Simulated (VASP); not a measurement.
# Ta (P6_3/mmc) in VASP: further runs

Ta is run at these levels: r2SCAN; tasks: single point.

All numbers are computed with VASP 6.6.1; they aren't measurements. Logs are shortened: lines on timing, memory, paths and dates and some standing lists are left out, and cuts for length are marked.

### 1 The cell of the first run

Symmetry: P6_3/mmc, No. 194, hexagonal system. Conventional cell: a = 4.595 Å, b = 4.595 Å, c = 4.831 Å, α = 90.00°, β = 90.00°, γ = 120.00°. Ta (site symmetry -6m2) has 5 Ta at 2.42 to 2.65 Å within 3.2 Å. Ta (site symmetry -6m2) has 15 Ta at 2.65 to 3.59 Å within 3.6 Å.

This isn't the form of Ta at room conditions, which is bcc.

### 2 Single point, r2SCAN

POSCAR reads:

```
Ta
1.0
    4.5952836197      0.0000000000      0.0000000000
   -2.2976418098      3.9796323522      0.0000000000
    0.0000000000      0.0000000000      4.8309859127
Ta
4
Direct
    0.0000000000      0.0000000000      0.2500000000
    0.0000000000      0.0000000000      0.7500000000
    0.3333333333      0.6666666667      0.7500000000
    0.6666666667      0.3333333333      0.2500000000
```

INCAR.step1 reads:

```
ALGO = Normal ; EDIFF = 1E-5
ENCUT = 550 ; GGA = PE
GGA_COMPAT = F ; ISMEAR = 0
LASPH = T ; LCHARG = F
LREAL = F ; LWAVE = T
NBANDS = 34 ; NELM = 120
PREC = Accurate ; SIGMA = 0.1
```

INCAR.step2 reads:

```
ALGO = Normal ; EDIFF = 1E-6
ENCUT = 550 ; GGA_COMPAT = F
ISIF = 2 ; ISMEAR = 0
ISTART = 1 ; LASPH = T
LCHARG = F ; LMIXTAU = T
LREAL = F ; LWAVE = F
METAGGA = R2SCAN ; NBANDS = 34
NELM = 120 ; PREC = Accurate
SIGMA = 0.1
```

KPOINTS reads:

```
k-points
0
Gamma
  12 12 10
```

Potentials or basis: VASP PAW PBE potentials, release 64 (Ta_sv_GW).

Command:

```bash
cat potpaw_PBE.64/Ta_sv_GW/POTCAR > POTCAR
cp INCAR.step1 INCAR
mpirun -np 1 vasp_std > vasp.out
cp INCAR.step2 INCAR
mpirun -np 1 vasp_std > vasp.out
```

OUTCAR:

```text
EDIFF = 1E-6
   ENCUT = 550
   ISIF = 2
   ISMEAR = 0
   ISTART = 1
   LASPH = T
   LREAL = F
   METAGGA = R2SCAN
   NELM = 120
   PREC = Accurate

 ion  position               nearest neighbor table
   1  0.000  0.000  0.250-   2 2.42   2 2.42   4 2.65   4 2.65   4 2.65
   2  0.000  0.000  0.750-   1 2.42   1 2.42   3 2.65   3 2.65   3 2.65
   3  0.333  0.667  0.750-   2 2.65   2 2.65   2 2.65
   4  0.667  0.333  0.250-   1 2.65   1 2.65   1 2.65

  LATTYP: Found a hexagonal cell.
 ALAT       =     4.5952836197
 C/A-ratio  =     1.0512922188

  Lattice vectors:

 A1 = (   4.5952836197,   0.0000000000,   0.0000000000)
 A2 = (  -2.2976418098,   3.9796323522,   0.0000000000)
 A3 = (   0.0000000000,   0.0000000000,   4.8309859127)

Analysis of symmetry for initial positions (statically):
=====================================================================
 Subroutine PRICEL returns:
 Original cell was already a primitive cell.

 Routine SETGRP: Setting up the symmetry group for a
 hexagonal supercell.

 Subroutine GETGRP returns: Found 24 space group operations
 (whereof 12 operations were pure point group operations)
 out of a pool of 24 trial point group operations.

The static configuration has the point symmetry D_3d.
 The point group associated with its full space group is D_6h.

Analysis of symmetry for dynamics (positions and initial velocities):
=====================================================================
 Subroutine PRICEL returns:
 Original cell was already a primitive cell.

 Routine SETGRP: Setting up the symmetry group for a
 hexagonal supercell.

 Subroutine GETGRP returns: Found 24 space group operations
 (whereof 12 operations were pure point group operations)
 out of a pool of 24 trial point group operations.

The dynamic configuration has the point symmetry D_3d.
 The point group associated with its full space group is D_6h.

 Subroutine INISYM returns: Found 24 space group operations
 (whereof 12 operations are pure point group operations),
 and found     1 'primitive' translations

----------------------------------------------------------------------------------------

                                     Primitive cell

  volume of cell :      88.3468

  direct lattice vectors                    reciprocal lattice vectors
     4.595283620  0.000000000  0.000000000     0.217614424  0.125639747  0.000000000
    -2.297641810  3.979632352  0.000000000     0.000000000  0.251279493  0.000000000
     0.000000000  0.000000000  4.830985913     0.000000000  0.000000000  0.206997085

  length of vectors
     4.595283620  4.595283620  4.830985913     0.251279493  0.251279493  0.206997085

  position of ions in fractional coordinates (direct lattice)
     0.000000000  0.000000000  0.250000000
     0.000000000  0.000000000  0.750000000
     0.333333333  0.666666667  0.750000000
     0.666666667  0.333333333  0.250000000

  ion indices of the primitive-cell ions
   primitive index   ion index
                 1           1
                 2           2
                 3           3
                 4           4

----------------------------------------------------------------------------------------

 KPOINTS: k-points

Automatic generation of k-mesh.
 Grid dimensions read from file:
 generate k-points for:   12   12   10

 Generating k-lattice:

  Cartesian coordinates                     Fractional coordinates (reciprocal lattice)
     0.018134535  0.010469979  0.000000000     0.083333333  0.000000000  0.000000000
     0.000000000  0.020939958  0.000000000     0.000000000  0.083333333  0.000000000
     0.000000000  0.000000000  0.020699708     0.000000000  0.000000000  0.100000000

  Length of vectors
     0.020939958  0.020939958  0.020699708

  Shift w.r.t. Gamma in fractional coordinates (k-lattice)
     0.000000000  0.000000000  0.000000000

 Subroutine IBZKPT returns following result:
 ===========================================

 Found    114 irreducible k-points:

 Following reciprocal coordinates:
            Coordinates               Weight
  0.000000  0.000000  0.000000      1.000000
  0.083333 -0.000000  0.000000      6.000000
  0.166667  0.000000  0.000000      6.000000
  0.250000  0.000000  0.000000      6.000000
  0.333333  0.000000  0.000000      6.000000
  0.416667  0.000000  0.000000      6.000000
[... 16 lines left out ...]
  0.250000  0.000000  0.100000     12.000000
  0.333333  0.000000  0.100000     12.000000
 [... further k-points ...]
   k-points           NKPTS =    114   k-points in BZ     NKDIM =    114   number of bands    NBANDS=     34
   number of dos      NEDOS =    301   number of ions     NIONS =      4
   total plane-waves  NPLWV =  51840
   dimension x,y,z NGX =    36 NGY =   36 NGZ =   40
   dimension x,y,z NGXF=    72 NGYF=   72 NGZF=   80
   ions per type =               4
   NGX,Y,Z   is equivalent  to a cutoff of  13.02, 13.02, 13.76 a.u.
   NGXF,Y,Z  is equivalent  to a cutoff of  26.05, 26.05, 27.53 a.u.
 SYSTEM =  unknown system
   PREC   = accura    normal or accurate (medium, high low for compatibility)
   ISTART =      1    job   : 0-new  1-cont  2-samecut
   ICHARG =      0    charge: 1-file 2-atom 10-const
   ISPIN  =      1    spin polarized calculation?
   LNONCOLLINEAR =      F non collinear calculations
   LSORBIT =      F    spin-orbit coupling
   LASPH  =      T    aspherical Exc in radial PAW
   ENCUT  =  550.0 eV  40.42 Ry    6.36 a.u.   8.79  8.79  9.24*2*pi/ulx,y,z
   NELM   =    120;   NELMIN=  2; NELMDL=  0     # of ELM steps
   EDIFF  = 0.1E-05   stopping-criterion for ELM
   LREAL  =      F    real-space projection
   EDIFFG = 0.1E-04   stopping-criterion for IOM
   NSW    =      0    number of steps for IOM
   IBRION =     -1    ionic relax: 0-MD 1-quasi-New 2-CG
   NFREE  =      0    steps in history (QN), initial steepest desc. (CG)
   ISIF   =      2    stress and relaxation
   ISYM   =      2    0-nonsym 1-usesym 2-fastsym
   POTIM  = 0.5000    time-step for ionic-motion
   TEBEG  =    0.0;   TEEND  =   0.0 temperature during run
   PSTRESS=    0.0 pullay stress
   NELECT =      52.0000    total number of electrons
   NUPDOWN=      -1.0000    fix difference up-down
   EMIN   =  10.00;   EMAX   =-10.00  energy-range for DOS
   EFERMI =   0.00;   METHOD = LEGACY
   ISMEAR =     0;   SIGMA  =   0.10  broadening in eV -4-tet -1-fermi 0-gaus
   EFERMI_NEDOS =   21; number of points for ismear=-14 and -15
   IALGO  =     38    algorithm
   IMIX   =      4    mixing-type and parameters
     AMIX     =   0.40;   BMIX     =  1.00
     AMIX_MAG =   1.60;   BMIX_MAG =  1.00
  volume/ion in A,a.u.               =      22.09       149.05
  Fermi-wavevector in a.u.,A,eV,Ry     =   1.371973  2.592653 25.610385  1.882310
  Thomas-Fermi vector in A             =   2.497622
   LORBIT       =      0    0 simple, 1 ext, 2 COOP (PROOUT), +10 PAW based schemes
   METAGGA = R2SCAN    functional components
   LHFCALC =     F    Hartree Fock is set to
   AEXX    =    0.0000 exact exchange contribution
   IVDW    =     0    specifies the selected vdW correction
   LEPSILON=     F    determine dielectric tensor
   LRPA    =     F    only Hartree local field effects (RPA)
 non-spin polarized calculation
 Gauss-broadening in eV      SIGMA  =   0.10
  energy-cutoff  :      550.00
  volume of cell :       88.35
 maximum number of plane-waves:      2622
 NGX is ok and might be reduce to    36

 number of electron      52.0000001 magnetization

 Free energy of the ion-electron system (eV)
  ---------------------------------------------------
  ext. energy  EPLUGINS =         0.00000000
  ---------------------------------------------------
  free energy    TOTEN  =      -197.34232353 eV

  energy without entropy =     -197.30770198  energy(sigma->0) =     -197.32501275

 E-fermi :   7.9428     XC(G=0): -12.6107

 val. band max:        7.9397205268   @ k =   0.2500   0.0000   0.1000
 cond. band min:       7.9428685753   @ k =   0.2500   0.0000   0.4000
 fundamental gap:      0.0031480485
 Fermi energy:         7.9427921377

 k-point     1 :       0.0000    0.0000    0.0000
  band No.  band energies     occupation
      1     -62.0452      2.00000
      2     -62.0350      2.00000
      3     -60.9657      2.00000
      4     -60.5917      2.00000
      5     -28.5892      2.00000
      6     -27.9286      2.00000
[... 26 lines left out ...]
     33      10.3870      0.00000
     34      11.5665      0.00000

 k-point     2 :       0.0833   -0.0000    0.0000
  band No.  band energies     occupation
      1     -62.0446      2.00000
      2     -62.0348      2.00000
      3     -60.9664      2.00000
      4     -60.5921      2.00000
      5     -28.5862      2.00000
      6     -27.9393      2.00000
[... 26 lines left out ...]
     33      10.7991      0.00000
     34      11.8163      0.00000

 k-point     3 :       0.1667    0.0000    0.0000
  band No.  band energies     occupation
      1     -62.0428      2.00000
      2     -62.0341      2.00000
      3     -60.9681      2.00000
      4     -60.5933      2.00000
      5     -28.5777      2.00000
      6     -27.9661      2.00000
[... 26 lines left out ...]
     33      11.4241      0.00000
     34      11.8601      0.00000
[... 704 lines left out ...]
 k-point    23 :       0.2500    0.0000    0.1000
  band No.  band energies     occupation
      1     -62.0401      2.00000
      2     -62.0335      2.00000
      3     -60.9615      2.00000
      4     -60.6043      2.00000
      5     -28.5000      2.00000
      6     -27.9924      2.00000
[... 26 lines left out ...]
     33      11.6987      0.00000
     34      11.9128      0.00000

 k-point    24 :       0.3333    0.0000    0.1000
  band No.  band energies     occupation
      1     -62.0375      2.00000
      2     -62.0328      2.00000
      3     -60.9639      2.00000
      4     -60.6060      2.00000
      5     -28.4866      2.00000
      6     -28.0182      2.00000
[... 26 lines left out ...]
     33      11.9989      0.00000
     34      12.2515      0.00000

 [... further k-points ...]

------------------------ aborting loop because EDIFF is reached ----------------------------------------

  FORCE on cell =-STRESS in cart. coord.  units (eV):
  Direction    XX          YY          ZZ          XY          YZ          ZX
  --------------------------------------------------------------------------------------
  -------------------------------------------------------------------------------------
  Total       -0.3526155     -0.3526155     -0.3179620     -0.0000000     -0.0000000      0.0000000
  in kB       -6.3947117     -6.3947117     -5.7662677     -0.0000000     -0.0000000      0.0000000
  external PRESSURE =      -6.1852304 kB  Pullay stress =       0.0000000 kB

 VOLUME and BASIS-vectors are now :
 -----------------------------------------------------------------------------
  energy-cutoff  :      550.00
  volume of cell :       88.35
      direct lattice vectors                 reciprocal lattice vectors
     4.595283620  0.000000000  0.000000000     0.217614424  0.125639747  0.000000000
    -2.297641810  3.979632352  0.000000000     0.000000000  0.251279493  0.000000000
     0.000000000  0.000000000  4.830985913     0.000000000  0.000000000  0.206997085

 POSITION                                       TOTAL-FORCE (eV/Angst)
 -----------------------------------------------------------------------------------
      0.00000      0.00000      1.20775         0.000000     -0.000000      0.000000
      0.00000      0.00000      3.62324         0.000000      0.000000      0.000000
     -0.00000      2.65309      3.62324         0.000000      0.000000     -0.000000
      2.29764      1.32654      1.20775        -0.000000     -0.000000      0.000000
 -----------------------------------------------------------------------------------
    total drift:                               -0.000000      0.000000     -0.000000

  FREE ENERGIE OF THE ION-ELECTRON SYSTEM (eV)
  ---------------------------------------------------
  free  energy   TOTEN  =      -197.3423235274 eV

  energy  without entropy=     -197.3077019760  energy(sigma->0) =     -197.32501275
```

Wall time 18 min (1 thread of Intel Xeon Platinum 8488C (Sapphire Rapids), shared host); peak memory 0.43 GiB.

Results:

```yaml
Free_energy: -197.3423 eV
Pressure: -0.6 GPa
Band_gap_on_the_k_mesh: zero (bands 26 and 27 overlap by 0.81 eV)
```

Caveat: the PAW data sets were made with another functional, which shifts forces and pressure a little; spin-orbit coupling is left out, which moves the levels of the heavy elements.

### 3 Single point, r2SCAN

This run uses another cell than the first one, of 18.52 Å³/atom.

POSCAR reads:

```
Ta
1.0
    2.9486719682      0.0000000000      0.0000000000
   -1.4743359841      2.5536248319      0.0000000000
    0.0000000000      0.0000000000      9.8374954924
Ta
4
Direct
    0.0000000000      0.0000000000      0.0000000000
    0.0000000000      0.0000000000      0.5000000000
    0.3333333333      0.6666666667      0.7500000000
    0.6666666667      0.3333333333      0.2500000000
```

INCAR.step1 reads:

```
SYSTEM = Ta
PREC = Accurate
ENCUT = 520
ISMEAR = 0
SIGMA = 0.1
LREAL = .FALSE.
LASPH = .TRUE.
NELM = 60
NBANDS = 30
GGA = PE
ALGO = Normal
EDIFF = 1E-4
LWAVE = .TRUE.
LCHARG = .FALSE.
```

INCAR.step2 reads:

```
SYSTEM = Ta
PREC = Accurate
ENCUT = 520
EDIFF = 1E-6
ISMEAR = 0
SIGMA = 0.1
LREAL = .FALSE.
LASPH = .TRUE.
NELM = 60
ALGO = Normal
ISIF = 2
LWAVE = .FALSE.
LCHARG = .FALSE.
METAGGA = R2SCAN
LMIXTAU = .TRUE.
NBANDS = 30
ISTART = 1
```

KPOINTS reads:

```
Automatic mesh
0
G
  6 6 2
  0 0 0
```

Potentials or basis: VASP PAW PBE potentials, release 64 (Ta_pv).

Command:

```bash
cat potpaw_PBE.64/Ta_pv/POTCAR > POTCAR
cp INCAR.step1 INCAR
mpirun -np 1 vasp_std > vasp.out
cp INCAR.step2 INCAR
mpirun -np 1 vasp_std > vasp.out
```

It took 3.4 min on 1 thread of Oxide Virtual Turin-like, shared host; peak memory 0.18 GiB.

It converged, with:

```
Free energy            : -193.1934 eV
Pressure               : 0.6 GPa
Band gap on the k mesh : zero (bands 22 and 23 overlap by 1.26 eV)
```

Stress tensor (GPa, compression positive):
```
0.57 0.00 0.00
0.00 0.57 0.00
0.00 0.00 0.77
```

Levels at points of the mesh, in eV from the Fermi level:
| k point | band 19 | band 20 | band 21 | band 22 | band 23 | band 24 | band 25 | band 26 |
| --- | --- | --- | --- | --- | --- | --- | --- | --- |
| (0.00, 0.00, 0.00) | 0.13 | 0.24 | 0.35 | 0.35 | 0.41 | 0.41 | 0.92 | 0.92 |
| (0.50, 0.00, 0.00) | -2.28 | -1.01 | -0.70 | 0.44 | 0.66 | 1.36 | 2.19 | 2.49 |
| (0.00, 0.00, 0.50) | -0.31 | -0.31 | 0.48 | 0.48 | 0.48 | 0.48 | 0.81 | 0.81 |
| (0.50, 0.00, 0.50) | -1.01 | -1.01 | 0.22 | 0.22 | 0.98 | 0.98 | 1.27 | 1.27 |

Caveat: the k points lie up to 0.41 Å⁻¹ apart, too coarse for converged energies and pressures of a metal; the PAW data sets were made with another functional, which shifts forces and pressure a little; spin-orbit coupling is left out, which moves the levels of the heavy elements.

(Continued in part 2 of 2.)

The gap in the log of VASP goes by the Fermi energy; the results here count the filled bands.